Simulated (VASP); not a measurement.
Write the native input for VASP 6.6.1 that does the following.

| Item | Value |
| --- | --- |
| Task | single point |
| Functional | LDA |
| Potentials or basis | VASP PAW LDA potentials, release 64 (Si, C, H) |
| Cutoff | 520 eV |
| k mesh | 4 × 4 × 1 |
| Occupations | gaussian, width 0.05 eV |
| Spin | no spin polarisation |
| Dipole correction | yes |
| Further INCAR settings | LREAL = Auto; ALGO = Normal; EDIFF = 1e-06; NBANDS = 64 |

The structure of Si3H2C2 lies in POSCAR:

```
Si3H2C2
1.0
    6.1223116280      0.0000000000      0.0000000000
    0.0000000000      6.1223116280      0.0000000000
    0.0000000000      0.0000000000     18.0336064671
Si C H
12 8 8
Direct
    0.2500000000      0.2500000000      0.2691906584
    0.2500000000      0.7500000000      0.2691906584
    0.7500000000      0.2500000000      0.2691906584
    0.7500000000      0.7500000000      0.2691906584
    0.4990316679      0.5021591869      0.3918433647
    0.4990316679     -0.0021591869      0.3918433647
    0.0009686342      0.5021591925      0.3918434182
    0.0009686342     -0.0021591925      0.3918434182
    0.7500010155      0.7500000000      0.5119258144
    0.7500006253      0.2500000000      0.5122985257
    0.2500002268      0.7500000000      0.5231465148
    0.2499997934      0.2500000000      0.5120561097
    0.7500000000      0.5000000000      0.3292053881
    0.7500000000      0.0000000000      0.3292053881
    0.2500000000      0.5000000000      0.3292053881
    0.2500000000      0.0000000000      0.3292053881
    0.0040155401      0.7500000000      0.4508940485
    0.0002948582      0.2500000000      0.4483875265
    0.4959858972      0.7500000000      0.4508942479
    0.4997057355      0.2500000000      0.4483877784
    0.1018236707      0.2500000000      0.2043633518
    0.3981348503      0.2500000000      0.2043580857
    0.3981348503      0.7500000000      0.2043580857
    0.1018236707      0.7500000000      0.2043633518
    0.6018651497      0.2500000000      0.2043580857
    0.8981763293      0.2500000000      0.2043633518
    0.8981763293      0.7500000000      0.2043633518
    0.6018651497      0.7500000000      0.2043580857
```

The input as run:

INCAR

```
SYSTEM = Si3H2C2
ALGO = Normal ; DIPOL = 0.5 0.5 0.338
EDIFF = 1E-6 ; ENCUT = 520
IDIPOL = 3 ; ISIF = 2
ISMEAR = 0 ; LASPH = .True.
LCHARG = .False. ; LDIPOL = .True.
LREAL = Auto ; LWAVE = .False.
NBANDS = 64 ; NELM = 60
PREC = Accurate ; SIGMA = 0.05
```

KPOINTS

```
k-points
0
Gamma
  4 4 1
  0 0 0
```

Potentials or basis: VASP PAW LDA potentials, release 64 (Si, C, H).

Launch:

```console
$ cat potpaw_LDA.64/Si/POTCAR potpaw_LDA.64/C/POTCAR potpaw_LDA.64/H/POTCAR > POTCAR
$ mpirun -np 1 vasp_std > vasp.out
```

Results of the run:

```
Largest force          : 1.293 eV/Å
Band gap on the k mesh : zero (bands 44 and 45 overlap by 1.25 eV)
```

It took 28 min on 1 thread of Intel Xeon 8259CL, with other jobs on the host, peak memory 0.61 GiB.
